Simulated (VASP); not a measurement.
Input of a VASP 6.6.1 run:

Contents of INCAR:

```
PREC = Accurate
ENCUT = 500
EDIFF = 1E-6
ISMEAR = 0
SIGMA = 0.1
LREAL = False
LASPH = True
NELM = 120
ALGO = Normal
ISIF = 2
LWAVE = False
LCHARG = True
GGA = PE
LELF = True
LVHAR = True
NBANDS = 14
GGA_COMPAT = False
```

File KPOINTS:

```
regular mesh
0
Gamma
  6 6 6
```

POSCAR

```
CdH2
1.0
    3.1528599014      0.0000000000      0.0000000000
    0.0000000000      3.1528599014      0.0000000000
    0.0000000000      0.0000000000      3.7129209798
Cd H
1 2
Direct
    0.5000000000      0.5000000000      0.0000000000
    0.0000000000      0.0000000000      0.0000000000
    0.5000000000      0.5000000000      0.5000000000
```

Potentials or basis: VASP PAW PBE potentials, release 64 (Cd, H).

Run with:

```sh
$ cat potpaw_PBE.64/Cd/POTCAR potpaw_PBE.64/H/POTCAR > POTCAR
$ mpirun -np 1 vasp_std > vasp.out
```

(1) Estimate the pressure.

(2) Predict the band gap on the k mesh.

Answers

(1) 0.5 GPa.

(2) zero (bands 7 and 8 overlap by 1.93 eV).

Time and hardware: the PBE single point behind this (3 atoms in its input) took 10 s of wall time on one MPI rank of Intel Xeon 8481C. The host was shared, so the time is rough.
